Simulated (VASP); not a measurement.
**CdGa2O2: single point with PBE**

The system is CdGa2O2.

```
CELL_PARAMETERS angstrom
-2.31276 2.30632 3.99346
2.31276 -2.30632 3.99346
2.31276 2.30632 -3.99346
ATOMIC_POSITIONS crystal
Cd 0.00000 0.50000 0.50000
Ga 0.24976 0.24976 0.00000
Ga 0.75024 0.75024 0.00000
O 0.00000 0.00000 0.00000
O 0.50000 0.50000 0.00000
```

The cell was generated, and may not be a known phase.

```
Program                : VASP 6.6.1
Task                   : single point
Functional             : PBE
Potentials or basis    : VASP PAW PBE potentials, release 64 (Cd, Ga_d, O)
Cutoff                 : 600 eV
k mesh                 : 3 × 3 × 3
Occupations            : gaussian, width 0.15 eV
Spin                   : no spin polarisation
Dipole correction      : no
Further INCAR settings : ALGO = Normal; EDIFF = 1e-06; NBANDS = 33
```

```
Pressure               : 0.5 GPa
Band gap on the k mesh : zero (bands 25 and 26 overlap by 0.63 eV)
```

Forces on the atoms (eV/Å):
```
Cd   0.000  0.000  0.000
Ga   0.000  0.000  0.002
Ga   0.000  0.000 -0.002
O    0.000  0.000  0.000
O    0.000  0.000  0.000
```

Stress tensor (GPa, compression positive):
```
0.30 0.00 0.00
0.00 0.42 0.00
0.00 0.00 0.64
```

Levels at points of the mesh, in eV from the Fermi level:
| k point | band 21 | band 22 | band 23 | band 24 | band 25 | band 26 | band 27 | band 28 | band 29 | band 30 |
| --- | --- | --- | --- | --- | --- | --- | --- | --- | --- | --- |
| (0.00, 0.00, 0.00) | -4.46 | -4.45 | -2.71 | -2.71 | 0.67 | 0.70 | 2.17 | 3.12 | 3.47 | 6.65 |

Wall time 38 s on 1 thread of Intel Xeon 8481C, on a shared host, peak memory 0.26 GiB.

Caveat: the k points lie up to 0.52 Å⁻¹ apart, too coarse for converged energies and pressures of a metal.
